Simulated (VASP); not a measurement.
Write the native input for VASP 6.6.1 that does the following.

* Task: single point
* Functional: PBE
* Potentials or basis: VASP PAW PBE potentials, release 64 (Mo_sv)
* Cutoff: 400 eV
* k mesh: 12 × 8 × 1
* Occupations: methfessel-paxton, width 0.1 eV
* Spin: no spin polarisation
* Dipole correction: yes
* Further INCAR settings: ALGO = Normal; EDIFF = 1e-06; NBANDS = 66; NELMDL = -8

The structure of Mo lies in POSCAR:

```
Mo
1.0
    3.0039950781      0.0000000000      0.0000000000
    0.0000000000      4.2482906008      0.0000000000
    0.0000000000      0.0000000000     28.4624323354
Mo
8
Direct
    0.5000000000      0.0000000000      0.5210997614
    0.0000000000      0.5000000000      0.5304773152
    0.0000000000      1.0000000000      0.6080210460
    0.5000000000      0.5000000000      0.6086280308
    0.5000000000      1.0000000000      0.6902103129
    0.0000000000      0.5000000000      0.6902131743
    0.0000000000      0.0000000000      0.7706517873
    0.5000000000      0.5000000000      0.7693596472
```

The input as run:

INCAR

```
SYSTEM = Mo
PREC     = Accurate       ! precision mode
ENCUT    = 400            ! plane-wave cutoff, eV
EDIFF    = 1E-6           ! SCF threshold, eV
ISMEAR   = 1              ! smearing method
SIGMA    = 0.1            ! smearing width, eV
LREAL    = .False.        ! projectors in reciprocal space
LASPH    = .True.         ! aspherical terms in the spheres
NELM     = 120            ! most SCF steps
ALGO     = Normal         ! electronic algorithm
ISIF     = 2              ! what is computed and relaxed
LWAVE    = .False.        ! write WAVECAR
LCHARG   = .False.        ! write CHGCAR
LDIPOL   = .True.       
IDIPOL   = 3            
DIPOL    = 0.5 0.5 0.649
GGA      = PE             ! functional
NBANDS   = 66             ! bands
GGA_COMPAT= .False.      
NELMDL   = -8
```

KPOINTS

```
regular mesh
0
Gamma
  12 8 1
  0 0 0
```

Potentials or basis: VASP PAW PBE potentials, release 64 (Mo_sv).

Run with:

```console
$ cat potpaw_PBE.64/Mo_sv/POTCAR > POTCAR
$ mpirun -np 1 vasp_std > vasp.out
```

It gave:

The largest force is 0.913 eV/Å. The band gap on the k mesh is zero (bands 56 and 57 overlap by 2.03 eV).

It took 10 min on 1 thread of Intel(R) Xeon(R) 6975P-C (Granite Rapids) (shared host), peak memory 0.53 GiB.
